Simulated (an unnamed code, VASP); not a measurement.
# One calculation of InCuO, two programs

```xyz
6
Lattice="3.8259 0.0000 0.0000 0.0000 3.8259 0.0000 0.0000 0.0000 7.2934" Properties=species:S:1:pos:R:3 pbc="T T T"
In    1.9129    1.9129    1.8233
In    1.9129    1.9129    5.4700
Cu    0.0000    0.0000    0.0000
Cu    0.0000    0.0000    3.6467
O     0.0000    0.0000    1.8233
O     3.8259    0.0000    5.4700
```

Alike in both runs: task single point; functional PBE; k mesh 6 × 6 × 4; occupations gaussian, width 0.2 eV; no spin polarisation.

|  | VASP | unnamed code |
| --- | --- | --- |
| version | VASP 6.6.1 | unnamed code |
| potentials or method | VASP PAW PBE potentials, release 64 (In_d, Cu, O) | scalar-relativistic, plane waves, PAW |
| plane-wave cutoff (eV) | 520 | 420 |
| valence electrons in the cell | 60 | 76 |

The unnamed code gave:

* gap on the k mesh at the Fermi level (eV): none
* pressure (GPa): 0.1
* traceless stress, the component that is largest in VASP (GPa): -0.02

Question: Which values does VASP return?

Answer: gap on the k mesh at the Fermi level (eV): none; pressure (GPa): 0.4; traceless stress, the component that is largest in VASP (GPa): 0.75.

A gap of «none» marks a metal or a gap that the smearing closes. With one functional, cell and mesh, what is left measures potentials, basis and numerics. VASP's potentials hold 60 valence electrons a cell and the unnamed code's 76, so a difference there can come from the potentials and not from the codes.

Time and hardware:

- unnamed code: 3.3 s of wall time on 1 thread of an AMD EPYC 9R45 (Zen 5), started by `dft run input.yaml --threads 1 --pin off --max-ram 2560MiB --backend cpu --events-out ev --progress --plain --runs-dir out`.

Each run was timed once on a shared host, so it is rough. A run may also have computed things that aren't shown. The unnamed code was a development build. These times show the scale of the cost.
